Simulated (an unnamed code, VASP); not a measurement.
Te2Mo: VASP beside the unnamed code

```
Te Mo
1.0
     3.25263    0.00000    0.00000
     0.00000    6.08111    0.00000
     0.00000    0.00000   34.21845
Te Mo
4 2
Direct
  0.25000 0.49751 0.43809
  0.75000 0.99123 0.45371
  0.25000 0.85506 0.54629
  0.75000 0.34878 0.56191
  0.75000 0.60742 0.49754
  0.25000 0.23888 0.50246
```

Change from the starting cell: biaxial strain -0.040, atoms relaxed.

Alike in both runs: functional PBE; dispersion D3(BJ); k mesh 10 × 6 × 1; occupations gaussian, width 0.1 eV; no spin polarisation.

The unnamed code relaxed the structure, and its values are those at the end. VASP's run is a single point on that final structure, the one shown.

```csv
,VASP,unnamed code
version,VASP 6.6.1,unnamed code
potentials or method,"VASP PAW PBE potentials, release 64 (Te, Mo_sv)","scalar-relativistic, plane waves, PAW"
plane-wave cutoff (eV),520,420
valence electrons in the cell,52,92
```

VASP gave:

| Quantity | Value |
| --- | --- |
| gap on the k mesh at the Fermi level (eV) | none |
| rms of the force components (eV/Å) | 0.006 |

Task: Which values does the unnamed code return?

Result: gap on the k mesh at the Fermi level (eV): none; rms of the force components (eV/Å): 0.001.

A gap of «none» marks a metal or a gap that the smearing closes. VASP's potentials hold 52 valence electrons a cell and the unnamed code's 92, so a difference there can come from the potentials and not from the codes. The unnamed code's warnings: stress scf threshold loose.

Neither program's run includes spin-orbit coupling.

Time and hardware:

- unnamed code: 112 s of wall time on 4 threads of an Arm Neoverse V1, started by `dft run input.yaml --threads 4 --pin off --max-ram 10240MiB --backend cpu --events-out ev --progress --plain --runs-dir out`.

Each time is that of a single run on a host shared with other jobs, which can slow it. The unnamed code's time covers its whole relaxation, of 5 steps. The unnamed code was a development build. These times show the scale of the cost.
